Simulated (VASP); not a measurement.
Wanted: the native input for a VASP 6.6.1 run.

| Item | Value |
| --- | --- |
| Task | single point |
| Functional | r2SCAN |
| Potentials or basis | VASP PAW PBE potentials, release 64 (K_sv, Ta_pv, O) |
| Cutoff | 520 eV |
| k mesh | 6 × 6 × 6 |
| Occupations | gaussian, width 0.05 eV |
| Spin | no spin polarisation |
| Dipole correction | no |
| Further INCAR settings | ALGO = Normal; EDIFF = 1e-06; NBANDS = 27 |

KTaO3:

```
K Ta O
1.0
     4.01913    0.01104   -0.05822
     0.01104    3.98968    0.00121
    -0.05822    0.00121    4.02106
K Ta O
1 1 3
Direct
  0.03925 0.00365 0.98787
  0.42552 0.53192 0.49771
  0.00542 0.49311 0.46518
  0.52611 0.45696 0.02122
  0.50371 0.01436 0.52801
```

This cell differs from its parent crystal: atoms moved at random and the cell strained at random.

These files were run (other wordings do the same):

POSCAR

```
KTaO3
1.0
    4.0191318229      0.0110422889     -0.0582214049
    0.0110422889      3.9896799118      0.0012102652
   -0.0582214049      0.0012102652      4.0210642497
K Ta O
1 1 3
Direct
    0.0392456806      0.0036467675     -0.0121299778
    0.4255194097      0.5319177644      0.4977103816
    0.0054187927      0.4931073349      0.4651842012
    0.5261087280      0.4569635409      0.0212218730
    0.5037073890      0.0143645922      0.5280135220
```

INCAR.step1

```
SYSTEM = KTaO3
  PREC = Accurate
  ENCUT = 520
  ISMEAR = 0
  SIGMA = 0.05
  LREAL = .FALSE.
  LASPH = .TRUE.
  NELM = 80
  NBANDS = 27
  GGA = PE
  ALGO = Normal
  EDIFF = 1E-4
  LWAVE = .TRUE.
  LCHARG = .FALSE.
```

INCAR.step2

```
SYSTEM = KTaO3
  PREC = Accurate
  ENCUT = 520
  EDIFF = 1E-6
  ISMEAR = 0
  SIGMA = 0.05
  LREAL = .FALSE.
  LASPH = .TRUE.
  NELM = 80
  ALGO = Normal
  ISIF = 2
  LWAVE = .FALSE.
  LCHARG = .FALSE.
  METAGGA = R2SCAN
  LMIXTAU = .TRUE.
  NBANDS = 27
  ISTART = 1
```

KPOINTS

```
regular mesh
0
G
  6 6 6
  0 0 0
```

Potentials or basis: VASP PAW PBE potentials, release 64 (K_sv, Ta_pv, O).

Launch:

```bash
$ cat potpaw_PBE.64/K_sv/POTCAR potpaw_PBE.64/Ta_pv/POTCAR potpaw_PBE.64/O/POTCAR > POTCAR
$ cp INCAR.step1 INCAR
$ mpirun -np 1 vasp_std > vasp.out
$ cp INCAR.step2 INCAR
$ mpirun -np 1 vasp_std > vasp.out
```

It gave:

```yaml
Pressure: 7.8 GPa
Largest_force: 8.005 eV/Å
Band_gap_on_the_k_mesh: 3.01 eV (least direct gap 3.85 eV)
```

Caveat: the cell differs from its parent crystal (atoms moved at random and the cell strained at random); the stress differs along the axes, from -4 to 28 GPa; the PAW data sets were made with another functional, which shifts forces and pressure a little; spin-orbit coupling is left out, which moves the levels of the heavy elements.

It took 7 min on 1 thread of Intel(R) Xeon(R) Platinum 8488C (Sapphire Rapids) (shared host), peak memory 0.31 GiB.
